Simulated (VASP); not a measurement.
**Si16C15 (a cell with a defect): single point with LDA**

The system is Si16C15 (a cell with a defect).

```xyz
31
Lattice="6.1879 0.0000 0.0000 -3.0940 5.3589 0.0000 0.0000 0.0000 10.1288" Properties=species:S:1:pos:R:3 pbc="T T T"
Si    1.5895    1.1049    9.3468
Si   -0.0106    1.7392    4.4371
Si    0.0957   -0.1326    6.9157
Si    0.0028    0.0344    1.8526
Si   -0.0091    3.6284    9.5008
Si   -1.5740    4.4245    4.3903
Si   -1.5423    2.6119    6.9492
Si   -1.5606    2.6846    1.8869
Si    4.6560    0.9244    9.4449
Si    3.0792    1.7470    4.4350
Si    3.0543   -0.1500    6.9086
Si    3.0622    0.0350    1.8586
Si    3.1330    3.6328    9.4827
Si    1.5302    4.4065    4.4384
Si    1.5973    2.5864    7.1415
Si    1.5325    2.7141    1.8951
C     3.1334    3.5124    7.6077
C    -0.0137    1.8057    2.5304
C    -0.0196   -0.0659    5.0334
C     0.0480    0.0908   -0.0854
C     0.0069    3.4841    7.6144
C    -1.5722    4.4793    2.4940
C    -1.5512    2.6396    5.0566
C    -1.5431    2.7082    0.0002
C     4.6405    0.8232    7.5563
C     3.0642    1.8081    2.5306
C     3.0731   -0.0584    5.0396
C     3.0714    0.0873   -0.0693
C     1.5123    4.4947    2.5093
C     1.5432    2.5796    5.1490
C     1.5572    2.8042    0.0312
```

| Item | Value |
| --- | --- |
| Program | VASP 6.6.1 |
| Task | single point |
| Functional | LDA |
| Potentials or basis | VASP PAW LDA potentials, release 64 (Si, C) |
| Cutoff | 520 eV |
| k mesh | 1 × 1 × 1, shifted |
| Occupations | fermi-dirac, width 0.01 eV |
| Spin | no spin polarisation |
| Dipole correction | no |
| Further INCAR settings | LREAL = Auto; ALGO = Normal; EDIFF = 1e-06; NBANDS = 83 |

```
Pressure               : -8.6 GPa
Largest force          : 0.649 eV/Å
Band gap on the k mesh : 0.12 eV
```

Forces in eV/Å, atoms in the order of the input:
```
Si  -0.343 -0.251  0.254
Si   0.094 -0.005  0.035
Si  -0.513  0.396 -0.028
Si  -0.122  0.026 -0.052
Si  -0.145  0.072 -0.155
Si   0.216 -0.051 -0.045
Si   0.289 -0.282  0.006
Si  -0.093  0.077 -0.022
Si  -0.073  0.009 -0.126
Si   0.091 -0.109  0.017
Si   0.234  0.156  0.226
Si  -0.141  0.063 -0.008
Si  -0.032  0.167  0.204
Si  -0.068 -0.106  0.026
Si  -0.536  0.143 -0.332
Si  -0.055 -0.006  0.067
C    0.025 -0.065  0.138
C    0.148 -0.082 -0.028
C    0.085  0.108  0.040
C    0.111 -0.032  0.074
C   -0.031  0.061  0.040
C    0.164 -0.083 -0.002
C   -0.131  0.052  0.020
C    0.092 -0.032  0.014
C    0.108 -0.099 -0.158
C    0.161 -0.093 -0.001
C    0.003  0.025 -0.136
C    0.082 -0.096  0.012
C    0.335 -0.025  0.019
C   -0.057  0.101  0.004
C    0.103 -0.039 -0.103
```

Stress tensor (GPa, compression positive):
```
-10.91  -0.11   0.24
 -0.11  -7.27   4.13
  0.24   4.13  -7.52
```

Levels at points of the mesh, in eV from the valence-band top:
```tsv
k point	band 59	band 60	band 61	band 62	band 63	band 64	band 65	band 66
(0.25, 0.25, 0.25)	-2.35	-2.16	-2.02	-0.61	0.81	1.21	2.35	2.51
```

Run time: 3.9 min on 1 thread of Intel Xeon 8481C (shared host), peak memory 0.38 GiB.

Caveat: the k points lie up to 0.59 Å⁻¹ apart.
